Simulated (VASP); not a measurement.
The system is CaO.

```xyz
2
Lattice="3.0283 0.0000 0.0000 0.0000 3.0283 0.0000 0.0000 0.0000 3.0283" Properties=species:S:1:pos:R:3 pbc="T T T"
Ca    0.0000    0.0000    0.0000
O     1.5141    1.5141    1.5141
```

| Item | Value |
| --- | --- |
| Program | VASP 6.6.1 |
| Task | relaxation of cell and atoms |
| Functional | PBEsol |
| Potentials or basis | VASP PAW PBE potentials, release 64 (Ca_sv, O) |
| Cutoff | 600 eV |
| k mesh | 8 × 8 × 8 |
| Occupations | fermi-dirac, width 0.03 eV |
| Spin | no spin polarisation |

At the start: pressure -12.1 GPa; volume 13.89 Å³/atom.

**Question.** Where does the relaxation end?

**Answer.** Over 3 steps the energy falls by 75.6 meV/atom and the volume is 12.10 Å³/atom (-12.8 %); space group Pm-3m (No. 221, to 0.1 Å) before and after.

Step by step:
| step | energy change (eV) | largest force (eV/Å) | pressure (GPa) | volume (Å³) |
| --- | --- | --- | --- | --- |
| 1 | 0.0000 | 0.0000 | -12.05 | 27.77 |
| 2 | -0.1483 | 0.0000 | 2.24 | 23.78 |
| 3 | -0.1513 | 0.0000 | 0.04 | 24.21 |

Final structure:
```cif
data_structure
_symmetry_space_group_name_H-M 'P 1'
_symmetry_Int_Tables_number 1
_cell_length_a 2.8928
_cell_length_b 2.8928
_cell_length_c 2.8928
_cell_angle_alpha 90.000
_cell_angle_beta 90.000
_cell_angle_gamma 90.000
_cell_volume 24.21
loop_
_atom_site_label
_atom_site_type_symbol
_atom_site_fract_x
_atom_site_fract_y
_atom_site_fract_z
_atom_site_occupancy
Ca1 Ca 0.00000 0.00000 0.00000 1
O1 O 0.50000 0.50000 0.50000 1
```

Caveat: the PAW data sets were made with another functional, which shifts forces and pressure a little.

Cost: the PBEsol cell relaxation behind this (2 atoms in its input) needed 21 s (wall time) on one MPI rank of Intel Xeon Platinum 8259CL (Skylake/Cascade Lake). Command: `mpirun -np 1 vasp_std > vasp.out`. The host was shared with other jobs, which can slow a run.
